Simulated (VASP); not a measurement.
# Ga3SbSe4 (P-4m2) in VASP: single point with PBE

Aim: the single point of Ga3SbSe4 with PBE.

Program: VASP 6.6.1. These are calculated values, not measurements. Logs are shortened: lines on timing, memory, paths and dates and some standing lists are left out, and cuts for length are marked.

### Step 1. The cell of the first run

The structure is tetragonal, space group P-4m2 (No. 115). Conventional cell: a = 4.067 Å, b = 4.067 Å, c = 14.071 Å, α = 90.00°, β = 90.00°, γ = 90.00°. Within 3.4 Å of Ga (site symmetry 2mm) lie 4 Se at 2.54 to 2.62 Å. Ga (site symmetry -4m2) has 4 Se at 2.61 Å within 3.4 Å. Within 4.1 Å of Sb (site symmetry -4m2) lie 4 Se at 3.01 Å and 4 Sb at 4.07 Å. Se (site symmetry 2mm) has 4 Ga at 2.61 to 2.62 Å within 3.4 Å. Within 3.4 Å of Se (site symmetry 2mm) lie 2 Ga at 2.54 Å and 2 Sb at 3.01 Å.

The cell was generated, and may not be a known phase.

### Step 2. Single point, PBE

INCAR reads:

```
PREC     = Accurate       # precision mode
ENCUT    = 500            # plane-wave cutoff, eV
EDIFF    = 1E-6           # SCF threshold, eV
ISMEAR   = 0              # smearing method
SIGMA    = 0.15           # smearing width, eV
LREAL    = False          # projectors in reciprocal space
LASPH    = True           # aspherical terms in the spheres
NELM     = 120            # most SCF steps
ALGO     = Normal         # electronic algorithm
ISIF     = 2              # what is computed and relaxed
LWAVE    = False          # write WAVECAR
LCHARG   = True           # write CHGCAR
GGA      = PE             # functional
LELF     = True           # ELF
LVHAR    = True         
NBANDS   = 44             # bands
GGA_COMPAT= False
```

KPOINTS reads:

```
regular mesh
0
Gamma
  3 3 1
```

POSCAR reads:

```
Ga3SbSe4
1.0
    4.0670935792      0.0000000000      0.0000000000
    0.0000000000      4.0670935792      0.0000000000
    0.0000000000      0.0000000000     14.0711919551
Ga Sb Se
3 1 4
Direct
    0.5000000000      0.5000000000      0.7340223423
    0.0000000000      0.0000000000      0.5000000000
    0.5000000000      0.5000000000      0.2659776577
    0.0000000000      0.0000000000      0.0000000000
    0.0000000000      0.5000000000      0.6165852859
    0.5000000000      0.0000000000      0.3834147141
    0.0000000000      0.5000000000      0.1572679581
    0.5000000000      0.0000000000      0.8427320419
```

Potentials or basis: VASP PAW PBE potentials, release 64 (Ga_d, Sb, Se).

Command:

```sh
$ cat potpaw_PBE.64/Ga_d/POTCAR potpaw_PBE.64/Sb/POTCAR potpaw_PBE.64/Se/POTCAR > POTCAR
$ mpirun -np 1 vasp_std > vasp.out
```

OUTCAR:

```text
PREC = Accurate
   ENCUT = 500
   EDIFF = 1E-6
   ISMEAR = 0
   LREAL = False
   LASPH = True
   NELM = 120
   ISIF = 2
   GGA = PE

 ion  position               nearest neighbor table
   1  0.500  0.500  0.734-   8 2.54   8 2.54   5 2.62   5 2.62
   2  0.000  0.000  0.500-   5 2.61   6 2.61   5 2.61   6 2.61
   3  0.500  0.500  0.266-   7 2.54   7 2.54   6 2.62   6 2.62
   4  0.000  0.000  0.000-   7 3.01   8 3.01   7 3.01   8 3.01
   5  0.000  0.500  0.617-   2 2.61   2 2.61   1 2.62   1 2.62
   6  0.500  0.000  0.383-   2 2.61   2 2.61   3 2.62   3 2.62
   7  0.000  0.500  0.157-   3 2.54   3 2.54   4 3.01   4 3.01
   8  0.500  0.000  0.843-   1 2.54   1 2.54   4 3.01   4 3.01

  LATTYP: Found a simple tetragonal cell.
 ALAT       =     4.0670935792
 C/A-ratio  =     3.4597659683

  Lattice vectors:

 A1 = (   4.0670935792,   0.0000000000,   0.0000000000)
 A2 = (   0.0000000000,   4.0670935792,   0.0000000000)
 A3 = (   0.0000000000,   0.0000000000,  14.0711919551)

Analysis of symmetry for initial positions (statically):
=====================================================================
 Subroutine PRICEL returns:
 Original cell was already a primitive cell.

 Routine SETGRP: Setting up the symmetry group for a
 simple tetragonal supercell.

 Subroutine GETGRP returns: Found  8 space group operations
 (whereof  8 operations were pure point group operations)
 out of a pool of 16 trial point group operations.

The static configuration has the point symmetry D_2d.

Analysis of symmetry for dynamics (positions and initial velocities):
=====================================================================
 Subroutine PRICEL returns:
 Original cell was already a primitive cell.

 Routine SETGRP: Setting up the symmetry group for a
 simple tetragonal supercell.

 Subroutine GETGRP returns: Found  8 space group operations
 (whereof  8 operations were pure point group operations)
 out of a pool of 16 trial point group operations.

The dynamic configuration has the point symmetry D_2d.

 Subroutine INISYM returns: Found  8 space group operations
 (whereof  8 operations are pure point group operations),
 and found     1 'primitive' translations

[... 85 lines left out ...]
   LREAL  =      F    real-space projection
   EDIFFG = 0.1E-04   stopping-criterion for IOM
   NSW    =      0    number of steps for IOM
   IBRION =     -1    ionic relax: 0-MD 1-quasi-New 2-CG
   NFREE  =      0    steps in history (QN), initial steepest desc. (CG)
   ISIF   =      2    stress and relaxation
   ISYM   =      2    0-nonsym 1-usesym 2-fastsym
   POTIM  = 0.5000    time-step for ionic-motion
   TEBEG  =    0.0;   TEEND  =   0.0 temperature during run
   PSTRESS=    0.0 pullay stress
   NELECT =      68.0000    total number of electrons
   NUPDOWN=      -1.0000    fix difference up-down
   EMIN   =  10.00;   EMAX   =-10.00  energy-range for DOS
   EFERMI =   0.00;   METHOD = LEGACY
   ISMEAR =     0;   SIGMA  =   0.15  broadening in eV -4-tet -1-fermi 0-gaus
   EFERMI_NEDOS =   21; number of points for ismear=-14 and -15
   IALGO  =     38    algorithm
   IMIX   =      4    mixing-type and parameters
     AMIX     =   0.40;   BMIX     =  1.00
     AMIX_MAG =   1.60;   BMIX_MAG =  1.00
  volume/ion in A,a.u.               =      29.09       196.34
  Fermi-wavevector in a.u.,A,eV,Ry     =   1.086287  2.052785 16.055150  1.180020
  Thomas-Fermi vector in A             =   2.222421
   LORBIT       =      0    0 simple, 1 ext, 2 COOP (PROOUT), +10 PAW based schemes
   GGA     = PE    functional components
   LHFCALC =     F    Hartree Fock is set to
   AEXX    =    0.0000 exact exchange contribution
   IVDW    =     0    specifies the selected vdW correction
   LEPSILON=     F    determine dielectric tensor
   LRPA    =     F    only Hartree local field effects (RPA)
 non-spin polarized calculation
 Gauss-broadening in eV      SIGMA  =   0.15
  energy-cutoff  :      500.00
  volume of cell :      232.76
 maximum number of plane-waves:      5923
 NGX is ok and might be reduce to    30

 number of electron      68.0000062 magnetization

 Free energy of the ion-electron system (eV)
  ---------------------------------------------------
  ext. energy  EPLUGINS =         0.00000000
  ---------------------------------------------------
  free energy    TOTEN  =       -28.49675578 eV

  energy without entropy =      -28.49617554  energy(sigma->0) =      -28.49646566

 E-fermi :   3.3457     XC(G=0):  -8.6782

 val. band max:        2.9942476936   @ k =   0.3333   0.3333   0.0000
 cond. band min:       3.6776350656   @ k =   0.3333   0.3333   0.0000
 fundamental gap:      0.6833873720
 Fermi energy:         3.3456516530

 k-point     1 :       0.0000    0.0000    0.0000
  band No.  band energies     occupation
      1     -12.2185      2.00000
      2     -12.1244      2.00000
      3     -12.0993      2.00000
      4     -12.0993      2.00000
      5     -12.0957      2.00000
      6     -12.0702      2.00000
[... 130 lines left out ...]
     43       7.4525      0.00000
     44       8.5303      0.00000

------------------------ aborting loop because EDIFF is reached ----------------------------------------

  FORCE on cell =-STRESS in cart. coord.  units (eV):
  Direction    XX          YY          ZZ          XY          YZ          ZX
  --------------------------------------------------------------------------------------
  -------------------------------------------------------------------------------------
  Total        0.0250891      0.0250891      0.0553260      0.0000000      0.0000000      0.0000000
  in kB        0.1727016      0.1727016      0.3808386      0.0000000      0.0000000      0.0000000
  external PRESSURE =       0.2420806 kB  Pullay stress =       0.0000000 kB

 VOLUME and BASIS-vectors are now :
 -----------------------------------------------------------------------------
  energy-cutoff  :      500.00
  volume of cell :      232.76
      direct lattice vectors                 reciprocal lattice vectors
     4.067093579  0.000000000  0.000000000     0.245875828  0.000000000  0.000000000
     0.000000000  4.067093579  0.000000000     0.000000000  0.245875828  0.000000000
     0.000000000  0.000000000 14.071191955     0.000000000  0.000000000  0.071067185

 POSITION                                       TOTAL-FORCE (eV/Angst)
 -----------------------------------------------------------------------------------
      2.03355      2.03355     10.32857        -0.000000     -0.000000      0.004568
      0.00000      0.00000      7.03560         0.000000      0.000000      0.000000
      2.03355      2.03355      3.74262         0.000000      0.000000     -0.004568
      0.00000      0.00000      0.00000         0.000000      0.000000      0.000000
      0.00000      2.03355      8.67609         0.000000     -0.000000     -0.041120
      2.03355      0.00000      5.39510         0.000000      0.000000      0.041120
      0.00000      2.03355      2.21295         0.000000      0.000000     -0.023612
      2.03355      0.00000     11.85824         0.000000      0.000000      0.023612
 -----------------------------------------------------------------------------------
    total drift:                                0.000000      0.000000      0.000000

  FREE ENERGIE OF THE ION-ELECTRON SYSTEM (eV)
  ---------------------------------------------------
  free  energy   TOTEN  =       -28.4967557836 eV

  energy  without entropy=      -28.4961755373  energy(sigma->0) =      -28.49646566
```

OSZICAR:

```text
N       E                     dE             d eps       ncg     rms          rms(c)
DAV:   1     0.584519887787E+03    0.58452E+03   -0.28543E+04   264   0.179E+03
DAV:   2     0.671427512291E+02   -0.51738E+03   -0.49870E+03   304   0.477E+02
DAV:   3    -0.224585435773E+02   -0.89601E+02   -0.86804E+02   336   0.153E+02
DAV:   4    -0.288368652208E+02   -0.63783E+01   -0.63076E+01   320   0.415E+01
DAV:   5    -0.290045995714E+02   -0.16773E+00   -0.16739E+00   320   0.666E+00    0.813E+00
DAV:   6    -0.285040775574E+02    0.50052E+00   -0.87727E-01   356   0.123E+01    0.493E+00
DAV:   7    -0.285034514304E+02    0.62613E-03   -0.62760E-01   352   0.419E+00    0.993E-01
DAV:   8    -0.284953476747E+02    0.81038E-02   -0.14004E-01   332   0.310E+00    0.452E-01
DAV:   9    -0.284957600165E+02   -0.41234E-03   -0.33764E-02   320   0.131E+00    0.204E-01
DAV:  10    -0.284963720274E+02   -0.61201E-03   -0.53040E-03   332   0.674E-01    0.862E-02
DAV:  11    -0.284965762649E+02   -0.20424E-03   -0.66677E-04   304   0.196E-01    0.405E-02
DAV:  12    -0.284967324230E+02   -0.15616E-03   -0.24169E-04   284   0.155E-01    0.107E-02
DAV:  13    -0.284967496730E+02   -0.17250E-04   -0.42210E-05   344   0.777E-02    0.772E-03
DAV:  14    -0.284967545367E+02   -0.48637E-05   -0.11762E-05   332   0.174E-02    0.428E-03
DAV:  15    -0.284967556401E+02   -0.11034E-05   -0.19107E-06   224   0.118E-02    0.868E-04
DAV:  16    -0.284967557836E+02   -0.14348E-06   -0.28552E-07   172   0.394E-03
   1 F= -.28496756E+02 E0= -.28496466E+02  d E =-.580246E-03
```

stdout:

```text
POSCAR found type information on POSCAR GaSbSe
 POSCAR found :  3 types and       8 ions
 scaLAPACK will be used
 LDA part: xc-table for (Slater+PW92), standard interpolation
 POSCAR, INCAR and KPOINTS ok, starting setup
 FFT: planning ... GRIDC
 FFT: planning ... GRID_SOFT
 FFT: planning ... GRID
 WAVECAR not read
 entering main loop
```

Wall time 73 s (1 thread of Intel Xeon 8481C, shared host); peak memory 0.3 GiB.

Results:

* Free energy: -28.4968 eV
* Pressure: 0.0 GPa
* Largest force: 0.041 eV/Å
* Band gap on the k mesh: 0.68 eV

Forces on the atoms (eV/Å):
```
Ga   0.000  0.000  0.005
Ga   0.000  0.000  0.000
Ga   0.000  0.000 -0.005
Sb   0.000  0.000  0.000
Se   0.000  0.000 -0.041
Se   0.000  0.000  0.041
Se   0.000  0.000 -0.024
Se   0.000  0.000  0.024
```

Levels at points of the mesh, in eV from the valence-band top:
| k point | band 30 | band 31 | band 32 | band 33 | band 34 | band 35 | band 36 | band 37 | band 38 | band 39 |
| --- | --- | --- | --- | --- | --- | --- | --- | --- | --- | --- |
| (0.00, 0.00, 0.00) | -2.27 | -1.65 | -1.65 | -0.14 | -0.03 | 1.12 | 1.37 | 1.63 | 1.63 | 1.73 |

Caveat: the k points lie up to 0.51 Å⁻¹ apart; spin-orbit coupling is left out, which moves the levels of the heavy elements. A k mesh can miss the band edges.
